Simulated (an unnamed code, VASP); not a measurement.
# Two plane-wave programs on Mo

```
Mo
1.0
    -1.55656    1.55656    1.55656
     1.55656   -1.55656    1.55656
     1.55656    1.55656   -1.55656
Mo
1
Direct
  0.00000 0.00000 0.00000
```

Alike in both runs: task single point; functional LDA; k mesh 14 × 14 × 14; no spin polarisation.

```csv
,VASP,unnamed code
version,VASP 6.6.1,unnamed code
potentials or method,"VASP PAW LDA potentials, release 64 (Mo_sv), cutoff 520 eV","plane waves (420 eV) with PAW, scalar-relativistic"
occupations,"methfessel-paxton of order 1, width 1 eV","cold, width 1 eV"
valence electrons in the cell,14,14
```

```tsv
	VASP	unnamed code	unnamed code less VASP
pressure (GPa)	0.0	-2.1	-2.07
```

LDA's correlation is that of Perdew and Zunger in VASP and of Perdew and Wang (1992) in the unnamed code.

Cost of the runs:

|  | VASP | unnamed code |
| --- | --- | --- |
| wall time | not given | 0.73 s |
| run on | 1 core | 2 threads |
| processor | Intel Xeon Platinum 8259CL (Skylake/Cascade Lake) | Arm Neoverse V1 |
| launch command | `mpirun -np 1 vasp_std > vasp.out` | `dft run input.yaml --threads 2 --pin off --max-ram 5120MiB --backend cpu --events-out ev --progress --plain --runs-dir out` |

Each time is that of a single run on a host shared with other jobs, which can slow it. A run may also have computed things that aren't shown. The unnamed code was a development build. These times show the scale of the cost.
